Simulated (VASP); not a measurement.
A run of VASP 6.6.1 is set up as follows.

INCAR

```
SYSTEM = Bi2Se3
ALGO = Normal
DIPOL = 0.5 0.5 0.500
EDIFF = 1E-6
ENCUT = 520
GGA = PE
IDIPOL = 3
ISIF = 2
ISMEAR = 0
IVDW = 12
LASPH = .TRUE.
LCHARG = .FALSE.
LDIPOL = .TRUE.
LREAL = .FALSE.
LWAVE = .FALSE.
NBANDS = 59
NELM = 80
PREC = Accurate
SIGMA = 0.05
```

Contents of KPOINTS:

```
k-points
0
G
  9 9 1
  0 0 0
```

File POSCAR:

```
Bi2Se3
1.0
    4.1436098667      0.0000000000      0.0000000000
   -2.0718049333      3.5884714079      0.0000000000
    0.0000000000      0.0000000000     31.4820456484
Se Bi
6 4
Direct
    0.0000000000      0.0000000000      0.2380435681
    0.6666666667      0.3333333333      0.3491794192
    0.3333333333      0.6666666667      0.4602607924
    0.6666666667      0.3333333333      0.5397392025
    0.3333333333      0.6666666667      0.6508205424
    0.0000000000      0.0000000000      0.7619564255
    0.3333333333      0.6666666667      0.2878769965
    0.0000000000      0.0000000000      0.4102546722
    0.0000000000      0.0000000000      0.5897453526
    0.6666666667      0.3333333333      0.7121230286
```

Potentials or basis: VASP PAW PBE potentials, release 64 (Se, Bi_d).

Command:

```bash
$ cat potpaw_PBE.64/Se/POTCAR potpaw_PBE.64/Bi_d/POTCAR > POTCAR
$ mpirun -np 1 vasp_std > vasp.out
```

(1) What does it give for the dispersion energy per atom?

(2) Estimate the band gap on the k mesh.

Answers

(1) -0.359 eV.

(2) 0.51 eV.

Caveat: spin-orbit coupling is left out, which moves the levels of the heavy elements.

Timing: the PBE+D3(BJ) single point behind this (10 atoms in its input) needed 13 min of wall time on one MPI rank of Intel Xeon Platinum 8259CL (Skylake/Cascade Lake). The host was shared with other jobs, which can slow a run.
